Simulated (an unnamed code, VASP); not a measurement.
**MgZn3Te4 in VASP and in the unnamed code**

```
Mg Zn Te
1.0
     6.26457    0.00000    0.00000
     0.00000    6.26457    0.00000
     0.00000    0.00000    6.26457
Mg Zn Te
1 3 4
Cartesian
  0.0000 0.0000 0.0000
  0.0000 3.1323 3.1323
  3.1323 0.0000 3.1323
  3.1323 3.1323 0.0000
  1.6084 1.6084 4.6562
  1.6084 4.6562 1.6084
  4.6562 1.6084 1.6084
  4.6562 4.6562 4.6562
```

Alike in both runs: task single point; functional PBE; k mesh 6 × 6 × 6; occupations gaussian, width 0.02 eV; no spin polarisation.

|  | VASP | unnamed code |
| --- | --- | --- |
| version | VASP 6.6.1 | unnamed code |
| potentials or method | VASP PAW PBE potentials, release 64 (Mg, Zn, Te) | scalar-relativistic, plane waves, PAW |
| plane-wave cutoff (eV) | 600 | 420 |
| valence electrons in the cell | 62 | 110 |

```csv
,VASP,unnamed code,unnamed code less VASP
gap on the k mesh at the Fermi level (eV),1.24,1.24,+0.003
least direct gap on the mesh (eV),1.24,1.24,+0.003
```

The functional is the same, so the differences come from potentials, cutoffs and numerics. VASP's potentials hold 62 valence electrons a cell and the unnamed code's 110, so a difference there can come from the potentials and not from the codes.

Spin-orbit coupling is off throughout.

How long it took:

- unnamed code: 20 s of wall time on 4 threads of an Arm Neoverse V2, started by `dft run input.yaml --threads 4 --pin off --max-ram 8192MiB --backend cpu --events-out ev --progress --plain --runs-dir out`.

Each time is that of a single run on a host shared with other jobs, which can slow it. A run may also have computed things that aren't shown. The unnamed code was a development build. These times show the scale of the cost.
